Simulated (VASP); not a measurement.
**Ru: single point with LDA**

Ru:

```
CELL_PARAMETERS angstrom
2.34184 0.00000 0.00000
-1.17092 2.02809 0.00000
0.00000 0.00000 3.74794
ATOMIC_POSITIONS crystal
Ru 0.33333 0.66667 0.25000
Ru 0.66667 0.33333 0.75000
```

```yaml
Program: VASP 6.6.1
Task: single point
Functional: LDA
Potentials_or_basis: VASP PAW LDA potentials, release 64 (Ru_sv)
Cutoff: 560 eV
k_mesh: 18 × 18 × 10
Occupations: fermi-dirac, width 0.08 eV
Spin: no spin polarisation
Dipole_correction: no
Further_INCAR_settings: ALGO = Normal; EDIFF = 1e-06; NBANDS = 23
```

The pressure is 342.4 GPa and the band gap on the k mesh is zero (bands 16 and 17 overlap by 6.05 eV).

Levels at points of the mesh, in eV from the Fermi level:
| k point | band 14 | band 15 | band 16 | band 17 | band 18 | band 19 |
| --- | --- | --- | --- | --- | --- | --- |
| (0.00, 0.00, 0.00) | -3.67 | -3.67 | -2.53 | -2.53 | 2.02 | 2.02 |
| (0.50, 0.00, 0.00) | -2.59 | -2.01 | 2.93 | 3.70 | 3.73 | 7.48 |
| (0.00, 0.00, 0.50) | -5.17 | -3.77 | -3.77 | 1.04 | 1.04 | 1.04 |
| (0.50, 0.00, 0.50) | -2.02 | 1.12 | 1.12 | 3.40 | 3.40 | 6.09 |

Run time: 45 s on 1 thread of AMD EPYC 7R13 Processor (Zen 3), with other jobs on the host, peak memory 0.15 GiB.

Caveat: the cell stands under pressure.
